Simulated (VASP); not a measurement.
# SiSn2 (P-3m1) in VASP: a series of runs

Runs on SiSn2. Level: PBE. Tasks: single point.

All numbers are computed with VASP 6.6.1; they aren't measurements. Logs are shortened: lines on timing, memory, paths and dates and some standing lists are left out, and cuts for length are marked.

**1. The cell of the first run**

It takes space group P-3m1 (No. 164, trigonal). Conventional cell: a = 3.359 Å, b = 3.359 Å, c = 7.661 Å, α = 90.00°, β = 90.00°, γ = 120.00°. Within 3.8 Å of Si (site symmetry -3m) lie 6 Sn at 2.90 Å and 6 Si at 3.36 Å. Sn (site symmetry 3m) has 3 Si at 2.90 Å and 9 Sn at 3.36 to 3.86 Å within 3.9 Å.

The cell was generated, and may not be a known phase.

**2. Single point, PBE**

File INCAR:

```
SYSTEM = SiSn2
PREC     = Accurate       ! precision mode
ENCUT    = 500            ! plane-wave cutoff, eV
EDIFF    = 1E-6           ! SCF threshold, eV
ISMEAR   = 0              ! smearing method
SIGMA    = 0.2            ! smearing width, eV
LREAL    = .False.        ! projectors in reciprocal space
LASPH    = .True.         ! aspherical terms in the spheres
NELM     = 120            ! most SCF steps
ALGO     = Normal         ! electronic algorithm
ISIF     = 2              ! what is computed and relaxed
LWAVE    = .False.        ! write WAVECAR
LCHARG   = .False.        ! write CHGCAR
GGA      = PE             ! functional
NBANDS   = 23             ! bands
GGA_COMPAT= .False.
```

File KPOINTS:

```
regular mesh
0
Gamma
  7 7 3
  0 0 0
```

File POSCAR:

```
SiSn2
1.0
    3.3592474426      0.0000000030      0.0000000000
   -1.6796237239      2.9091936214      0.0000000000
    0.0000000000      0.0000000000      7.6610337015
Si Sn
1 2
Direct
    0.0000000000      0.0000000000      0.0000000000
    0.3333333333      0.6666666667      0.7177514972
    0.6666666667      0.3333333333      0.2822485028
```

Potentials or basis: VASP PAW PBE potentials, release 64 (Si, Sn_d).

On the command line:

```sh
$ cat potpaw_PBE.64/Si/POTCAR potpaw_PBE.64/Sn_d/POTCAR > POTCAR
$ mpirun -np 1 vasp_std > vasp.out
```

OUTCAR:

```text
SYSTEM = SiSn2
   PREC = Accurate
   ENCUT = 500
   EDIFF = 1E-6
   ISMEAR = 0
   LREAL = .False.
   LASPH = .True.
   NELM = 120
   ISIF = 2
   GGA = PE

 ion  position               nearest neighbor table
   1  0.000  0.000  0.000-   2 2.90   3 2.90   3 2.90   2 2.90   3 2.90   2 2.90
   2  0.333  0.667  0.718-   1 2.90   1 2.90   1 2.90
   3  0.667  0.333  0.282-   1 2.90   1 2.90   1 2.90

  LATTYP: Found a hexagonal cell.
 ALAT       =     3.3592474426
 C/A-ratio  =     2.2805803480

  Lattice vectors:

 A1 = (   3.3592474426,   0.0000000030,   0.0000000000)
 A2 = (  -1.6796237239,   2.9091936214,   0.0000000000)
 A3 = (   0.0000000000,   0.0000000000,   7.6610337015)

Analysis of symmetry for initial positions (statically):
=====================================================================
 Subroutine PRICEL returns:
 Original cell was already a primitive cell.

 Routine SETGRP: Setting up the symmetry group for a
 hexagonal supercell.

 Subroutine GETGRP returns: Found 12 space group operations
 (whereof 12 operations were pure point group operations)
 out of a pool of 24 trial point group operations.

The static configuration has the point symmetry D_3d.

Analysis of symmetry for dynamics (positions and initial velocities):
=====================================================================
 Subroutine PRICEL returns:
 Original cell was already a primitive cell.

 Routine SETGRP: Setting up the symmetry group for a
 hexagonal supercell.

 Subroutine GETGRP returns: Found 12 space group operations
 (whereof 12 operations were pure point group operations)
 out of a pool of 24 trial point group operations.

The dynamic configuration has the point symmetry D_3d.

 Subroutine INISYM returns: Found 12 space group operations
 (whereof 12 operations are pure point group operations),
 and found     1 'primitive' translations

----------------------------------------------------------------------------------------

                                     Primitive cell

  volume of cell :      74.8690

  direct lattice vectors                    reciprocal lattice vectors
     3.359247443  0.000000003  0.000000000     0.297685722  0.171868932  0.000000000
    -1.679623724  2.909193621  0.000000000    -0.000000000  0.343737863  0.000000000
     0.000000000  0.000000000  7.661033702     0.000000000  0.000000000  0.130530688

  length of vectors
     3.359247443  3.359247443  7.661033702     0.343737863  0.343737863  0.130530688

  position of ions in fractional coordinates (direct lattice)
     0.000000000  0.000000000  0.000000000
     0.333333333  0.666666667  0.717751497
     0.666666667  0.333333333  0.282248503

  ion indices of the primitive-cell ions
   primitive index   ion index
                 1           1
                 2           2
                 3           3

----------------------------------------------------------------------------------------

 KPOINTS: regular mesh

Automatic generation of k-mesh.
 Grid dimensions read from file:
 generate k-points for:    7    7    3

 Generating k-lattice:

  Cartesian coordinates                     Fractional coordinates (reciprocal lattice)
     0.042526532  0.024552705  0.000000000     0.142857143 -0.000000000  0.000000000
    -0.000000000  0.049105409  0.000000000    -0.000000000  0.142857143  0.000000000
     0.000000000  0.000000000  0.043510229     0.000000000  0.000000000  0.333333333

  Length of vectors
     0.049105409  0.049105409  0.043510229

  Shift w.r.t. Gamma in fractional coordinates (k-lattice)
     0.000000000  0.000000000  0.000000000

 Subroutine IBZKPT returns following result:
 ===========================================

 Found     20 irreducible k-points:

 Following reciprocal coordinates:
            Coordinates               Weight
  0.000000  0.000000  0.000000      1.000000
  0.142857  0.000000  0.000000      6.000000
  0.285714 -0.000000  0.000000      6.000000
  0.428571 -0.000000  0.000000      6.000000
  0.142857  0.142857  0.000000      6.000000
  0.285714  0.142857  0.000000     12.000000
[... 12 lines left out ...]
  0.428571  0.142857  0.333333     12.000000
  0.285714  0.285714  0.333333     12.000000
   k-points           NKPTS =     20   k-points in BZ     NKDIM =     20   number of bands    NBANDS=     23
   number of dos      NEDOS =    301   number of ions     NIONS =      3
   total plane-waves  NPLWV =  32256
   dimension x,y,z NGX =    24 NGY =   24 NGZ =   56
   dimension x,y,z NGXF=    48 NGYF=   48 NGZF=  112
   ions per type =               1   2
   NGX,Y,Z   is equivalent  to a cutoff of  11.88, 11.88, 12.15 a.u.
   NGXF,Y,Z  is equivalent  to a cutoff of  23.75, 23.75, 24.30 a.u.
 SYSTEM =  SiSn2
   PREC   = accura    normal or accurate (medium, high low for compatibility)
   ISTART =      0    job   : 0-new  1-cont  2-samecut
   ICHARG =      2    charge: 1-file 2-atom 10-const
   ISPIN  =      1    spin polarized calculation?
   LNONCOLLINEAR =      F non collinear calculations
   LSORBIT =      F    spin-orbit coupling
   LASPH  =      T    aspherical Exc in radial PAW
   ENCUT  =  500.0 eV  36.75 Ry    6.06 a.u.   6.12  6.12 13.97*2*pi/ulx,y,z
   NELM   =    120;   NELMIN=  2; NELMDL= -5     # of ELM steps
   EDIFF  = 0.1E-05   stopping-criterion for ELM
   LREAL  =      F    real-space projection
   EDIFFG = 0.1E-04   stopping-criterion for IOM
   NSW    =      0    number of steps for IOM
   IBRION =     -1    ionic relax: 0-MD 1-quasi-New 2-CG
   NFREE  =      0    steps in history (QN), initial steepest desc. (CG)
   ISIF   =      2    stress and relaxation
   ISYM   =      2    0-nonsym 1-usesym 2-fastsym
   POTIM  = 0.5000    time-step for ionic-motion
   TEBEG  =    0.0;   TEEND  =   0.0 temperature during run
   PSTRESS=    0.0 pullay stress
   NELECT =      32.0000    total number of electrons
   NUPDOWN=      -1.0000    fix difference up-down
   EMIN   =  10.00;   EMAX   =-10.00  energy-range for DOS
   EFERMI =   0.00;   METHOD = LEGACY
   ISMEAR =     0;   SIGMA  =   0.20  broadening in eV -4-tet -1-fermi 0-gaus
   EFERMI_NEDOS =   21; number of points for ismear=-14 and -15
   IALGO  =     38    algorithm
   IMIX   =      4    mixing-type and parameters
     AMIX     =   0.40;   BMIX     =  1.00
     AMIX_MAG =   1.60;   BMIX_MAG =  1.00
  volume/ion in A,a.u.               =      24.96       168.41
  Fermi-wavevector in a.u.,A,eV,Ry     =   1.233173  2.330360 20.690607  1.520717
  Thomas-Fermi vector in A             =   2.367914
   LORBIT       =      0    0 simple, 1 ext, 2 COOP (PROOUT), +10 PAW based schemes
   GGA     = PE    functional components
   LHFCALC =     F    Hartree Fock is set to
   AEXX    =    0.0000 exact exchange contribution
   IVDW    =     0    specifies the selected vdW correction
   LEPSILON=     F    determine dielectric tensor
   LRPA    =     F    only Hartree local field effects (RPA)
 non-spin polarized calculation
 Gauss-broadening in eV      SIGMA  =   0.20
  energy-cutoff  :      500.00
  volume of cell :       74.87
 maximum number of plane-waves:      1911
   NGX = 13   NGY = 13   NGZ = 27

 number of electron      32.0000001 magnetization

 Free energy of the ion-electron system (eV)
  ---------------------------------------------------
  ext. energy  EPLUGINS =         0.00000000
  ---------------------------------------------------
  free energy    TOTEN  =       -12.11049886 eV

  energy without entropy =      -12.08212804  energy(sigma->0) =      -12.09631345

 E-fermi :   7.4389     XC(G=0): -10.1279

 val. band max:        7.4362906583   @ k =   0.0000   0.2857   0.3333
 cond. band min:       7.5342411167   @ k =   0.4286  -0.0000   0.3333
 fundamental gap:      0.0979504584
 Fermi energy:         7.4389358164

 k-point     1 :       0.0000    0.0000    0.0000
  band No.  band energies     occupation
      1     -14.0224      2.00000
      2     -14.0224      2.00000
      3     -14.0217      2.00000
      4     -14.0217      2.00000
      5     -14.0109      2.00000
      6     -13.9967      2.00000
[... 15 lines left out ...]
     22      15.1771      0.00000
     23      15.7938      0.00000

 k-point     2 :       0.1429    0.0000    0.0000
  band No.  band energies     occupation
      1     -14.0311      2.00000
      2     -14.0285      2.00000
      3     -13.9953      2.00000
      4     -13.9946      2.00000
      5     -13.9906      2.00000
      6     -13.9775      2.00000
[... 15 lines left out ...]
     22      14.5248      0.00000
     23      14.9672      0.00000

 k-point     3 :       0.2857   -0.0000    0.0000
  band No.  band energies     occupation
      1     -14.0542      2.00000
      2     -14.0483      2.00000
      3     -13.9679      2.00000
      4     -13.9608      2.00000
      5     -13.9385      2.00000
      6     -13.9382      2.00000
[... 15 lines left out ...]
     22      13.4363      0.00000
     23      13.6245      0.00000

 k-point     4 :       0.4286   -0.0000    0.0000
  band No.  band energies     occupation
      1     -14.0731      2.00000
      2     -14.0650      2.00000
      3     -13.9958      2.00000
      4     -13.9834      2.00000
      5     -13.9398      2.00000
      6     -13.9231      2.00000
[... 15 lines left out ...]
     22      12.3430      0.00000
     23      12.8187      0.00000

 k-point     5 :       0.1429    0.1429    0.0000
  band No.  band energies     occupation
      1     -14.0285      2.00000
      2     -14.0273      2.00000
      3     -13.9877      2.00000
      4     -13.9844      2.00000
      5     -13.9520      2.00000
      6     -13.9514      2.00000
[... 15 lines left out ...]
     22      14.8217      0.00000
     23      15.7090      0.00000

 k-point     6 :       0.2857    0.1429    0.0000
  band No.  band energies     occupation
      1     -14.0389      2.00000
      2     -14.0325      2.00000
      3     -13.9821      2.00000
      4     -13.9740      2.00000
      5     -13.9451      2.00000
      6     -13.9405      2.00000
[... 15 lines left out ...]
     22      13.7268      0.00000
     23      14.5381      0.00000

 k-point     7 :       0.4286    0.1429    0.0000
  band No.  band energies     occupation
      1     -14.0462      2.00000
      2     -14.0380      2.00000
      3     -13.9946      2.00000
      4     -13.9819      2.00000
      5     -13.9499      2.00000
      6     -13.9337      2.00000
[... 249 lines left out ...]
     22      14.1765      0.00000
     23      15.2572      0.00000

 k-point    17 :       0.2857    0.1429    0.3333
  band No.  band energies     occupation
      1     -14.0387      2.00000
      2     -14.0328      2.00000
      3     -13.9811      2.00000
      4     -13.9765      2.00000
      5     -13.9456      2.00000
      6     -13.9388      2.00000
[... 15 lines left out ...]
     22      13.7377      0.00000
     23      14.4874      0.00000

 k-point    18 :      -0.1429    0.4286    0.3333
  band No.  band energies     occupation
      1     -14.0383      2.00000
      2     -14.0331      2.00000
      3     -13.9808      2.00000
      4     -13.9767      2.00000
      5     -13.9442      2.00000
      6     -13.9395      2.00000
[... 15 lines left out ...]
     22      13.0055      0.00000
     23      14.4657      0.00000

 k-point    19 :       0.4286    0.1429    0.3333
  band No.  band energies     occupation
      1     -14.0455      2.00000
      2     -14.0387      2.00000
      3     -13.9926      2.00000
      4     -13.9851      2.00000
      5     -13.9488      2.00000
      6     -13.9353      2.00000
[... 15 lines left out ...]
     22      13.4891      0.00000
     23      14.1437      0.00000

 k-point    20 :       0.2857    0.2857    0.3333
  band No.  band energies     occupation
      1     -13.9926      2.00000
      2     -13.9896      2.00000
      3     -13.9781      2.00000
      4     -13.9724      2.00000
      5     -13.9605      2.00000
      6     -13.9554      2.00000
[... 15 lines left out ...]
     22      11.4269      0.00000
     23      16.0233      0.00000

------------------------ aborting loop because EDIFF is reached ----------------------------------------

  FORCE on cell =-STRESS in cart. coord.  units (eV):
  Direction    XX          YY          ZZ          XY          YZ          ZX
  --------------------------------------------------------------------------------------
  -------------------------------------------------------------------------------------
  Total        0.1783826      0.1783826      0.1741446     -0.0000000      0.0000000     -0.0000000
  in kB        3.8173418      3.8173418      3.7266501     -0.0000000      0.0000000     -0.0000000
  external PRESSURE =       3.7871113 kB  Pullay stress =       0.0000000 kB

 VOLUME and BASIS-vectors are now :
 -----------------------------------------------------------------------------
  energy-cutoff  :      500.00
  volume of cell :       74.87
      direct lattice vectors                 reciprocal lattice vectors
     3.359247443  0.000000003  0.000000000     0.297685722  0.171868932  0.000000000
    -1.679623724  2.909193621  0.000000000    -0.000000000  0.343737863  0.000000000
     0.000000000  0.000000000  7.661033702     0.000000000  0.000000000  0.130530688

 POSITION                                       TOTAL-FORCE (eV/Angst)
 -----------------------------------------------------------------------------------
      0.00000      0.00000      0.00000        -0.000000     -0.000000      0.000000
     -0.00000      1.93946      5.49872         0.000000     -0.000000     -0.012273
      1.67962      0.96973      2.16232        -0.000000      0.000000      0.012273
 -----------------------------------------------------------------------------------
    total drift:                                0.000000     -0.000000      0.000000

  FREE ENERGIE OF THE ION-ELECTRON SYSTEM (eV)
  ---------------------------------------------------
  free  energy   TOTEN  =       -12.1104988584 eV

  energy  without entropy=      -12.0821280433  energy(sigma->0) =      -12.09631345
```

It took 15 s on 1 thread of Intel Xeon 8481C, shared host; peak memory 0.19 GiB.

Results:

| Item | Value |
| --- | --- |
| Free energy | -12.1105 eV |
| Pressure | 0.4 GPa |
| Largest force | 0.012 eV/Å |
| Band gap on the k mesh | zero (bands 16 and 17 overlap by 5.30 eV) |

Forces in eV/Å, atoms in the order of the input:
```
Si   0.000  0.000  0.000
Sn   0.000  0.000 -0.012
Sn   0.000  0.000  0.012
```

Caveat: spin-orbit coupling is left out, which moves the levels of the heavy elements.

**3. Single point, PBE (27.96 Å³/atom)**

File INCAR:

```
PREC = Accurate
ENCUT = 500
EDIFF = 1E-6
ISMEAR = 0
SIGMA = 0.1
LREAL = False
LASPH = True
NELM = 120
ALGO = Normal
ISIF = 2
LWAVE = False
LCHARG = False
GGA = PE
NBANDS = 41
GGA_COMPAT = False
```

File KPOINTS:

```
Automatic mesh
0
Gamma
  12 12 4
```

File POSCAR:

```
SiSn2
1.0
    4.2856129069      0.0000000000      0.0000000000
   -2.1428064535      3.7114496482      0.0000000000
    0.0000000000      0.0000000000     10.5486887408
Si Sn
2 4
Direct
    0.0000000000      0.0000000000      0.1096621996
    0.0000000000      0.0000000000      0.8903378004
    0.6666666667      0.3333333333      0.1848363969
    0.6666666667      0.3333333333      0.4473850304
    0.3333333333      0.6666666667      0.8151636031
    0.3333333333      0.6666666667      0.5526149696
```

Potentials or basis: VASP PAW PBE potentials, release 64 (Si, Sn_d).

On the command line:

```sh
$ cat potpaw_PBE.64/Si/POTCAR potpaw_PBE.64/Sn_d/POTCAR > POTCAR
$ mpirun -np 1 vasp_std > vasp.out
```

Run time: 12 min. Hardware: 1 thread of Oxide Virtual Turin-like, shared host; peak memory 0.45 GiB.

The run converged. Its results:

```
Free energy            : -25.2945 eV
Pressure               : 5.4 GPa
Largest force          : 0.008 eV/Å
Band gap on the k mesh : zero (bands 32 and 33 overlap by 0.24 eV)
```

Forces in eV/Å, atoms in the order of the input:
```
Si   0.000  0.000  0.008
Si   0.000  0.000 -0.008
Sn   0.000  0.000 -0.005
Sn   0.000  0.000  0.005
Sn   0.000  0.000  0.005
Sn   0.000  0.000 -0.005
```

Levels at points of the mesh, in eV from the Fermi level:
```
           k point  band 30  band 31  band 32  band 33  band 34  band 35
(0.00, 0.00, 0.00)    -0.67    -0.13     0.10     0.10     0.11     1.05
(0.50, 0.00, 0.00)    -2.87    -2.14    -1.66     0.21     0.37     1.24
(0.00, 0.00, 0.50)    -0.93    -0.30    -0.14    -0.14     0.60     1.64
(0.50, 0.00, 0.50)    -2.43    -1.59    -1.36     0.08     0.21     1.21
```

Caveat: the cell stands under pressure; semilocal functionals underestimate gaps, and a narrow one can read as zero; spin-orbit coupling is left out, which moves the levels of the heavy elements.

**4. Single point, PBE (29.81 Å³/atom)**

File INCAR:

```
  PREC = Accurate
  ENCUT = 500
  EDIFF = 1E-6
  ISMEAR = 0
  SIGMA = 0.1
  LREAL = F
  LASPH = T
  NELM = 120
  ALGO = Normal
  ISIF = 2
  LWAVE = F
  LCHARG = F
  GGA = PE
  NBANDS = 41
  GGA_COMPAT = F
```

KPOINTS is that of step 3.

File POSCAR:

```
SiSn2
1.0
    4.3792413973      0.0000000000      0.0000000000
   -2.1896206987      3.7925342994      0.0000000000
    0.0000000000      0.0000000000     10.7685426240
Si Sn
2 4
Direct
    0.0000000000      0.0000000000      0.1090543292
    0.0000000000      0.0000000000      0.8909456708
    0.6666666667      0.3333333333      0.1850594562
    0.6666666667      0.3333333333      0.4482853313
    0.3333333333      0.6666666667      0.8149405438
    0.3333333333      0.6666666667      0.5517146687
```

On the command line:

```sh
$ cat potpaw_PBE.64/Si/POTCAR potpaw_PBE.64/Sn_d/POTCAR > POTCAR
$ mpirun -np 1 vasp_std > vasp.out
```

Run time: 11 min. Hardware: 1 thread of Oxide Virtual Turin-like, shared host; peak memory 0.46 GiB.

It converged, with:

- Free energy: -25.5242 eV
- Pressure: 1.5 GPa
- Largest force: 0.008 eV/Å
- Band gap on the k mesh: zero (bands 32 and 33 overlap by 0.12 eV)

Forces on the atoms (eV/Å):
```
Si   0.000  0.000  0.008
Si   0.000  0.000 -0.008
Sn   0.000  0.000 -0.004
Sn   0.000  0.000  0.005
Sn   0.000  0.000  0.004
Sn   0.000  0.000 -0.005
```

Levels at points of the mesh, in eV from the Fermi level:
| k point | band 28 | band 29 | band 30 | band 31 | band 32 | band 33 | band 34 | band 35 | band 36 | band 37 |
| --- | --- | --- | --- | --- | --- | --- | --- | --- | --- | --- |
| (0.00, 0.00, 0.00) | -0.91 | -0.91 | -0.59 | -0.27 | -0.14 | 0.11 | 0.11 | 0.90 | 2.00 | 2.00 |
| (0.50, 0.00, 0.00) | -3.02 | -2.76 | -2.62 | -1.90 | -1.52 | 0.39 | 0.53 | 1.26 | 1.49 | 2.98 |
| (0.00, 0.00, 0.50) | -1.74 | -0.77 | -0.77 | -0.31 | -0.11 | -0.11 | 0.48 | 1.37 | 2.46 | 2.46 |
| (0.50, 0.00, 0.50) | -3.31 | -2.96 | -2.18 | -1.42 | -1.22 | 0.00 | 0.40 | 1.30 | 2.08 | 2.17 |

Caveat: semilocal functionals underestimate gaps, and a narrow one can read as zero; spin-orbit coupling is left out, which moves the levels of the heavy elements.

**5. Overview**

```tsv
cell	k mesh	smearing	gap on the mesh (eV)	pressure (GPa)	largest force (eV/Å)
a = 3.359, b = 3.359, c = 7.661 Å, angles 90.0, 90.0, 120.0°, 3 atoms, atomic positions A	7 × 7 × 3	gaussian 0.2 eV	none	0.4	0.01
a = 4.286, b = 4.286, c = 10.549 Å, angles 90.0, 90.0, 120.0°, 6 atoms, atomic positions B	12 × 12 × 4	gaussian 0.1 eV	none	5.4	0.01
a = 4.379, b = 4.379, c = 10.769 Å, angles 90.0, 90.0, 120.0°, 6 atoms, atomic positions C	12 × 12 × 4	gaussian 0.1 eV	none	1.5	0.01
```

Alike in all rows: task single point; level PBE; potentials or basis VASP PAW PBE potentials, release 64 (Si, Sn_d); no spin polarisation; cutoff (eV) 500.

Caveats: spin-orbit coupling is left out, which moves the levels of the heavy elements; semilocal functionals underestimate gaps, and a narrow one can read as zero (at least some runs); the cell stands under pressure (at least some runs).

Absolute energies hang on the potentials; compare differences alone.

The gap in the log of VASP goes by the Fermi energy; the results here count the filled bands.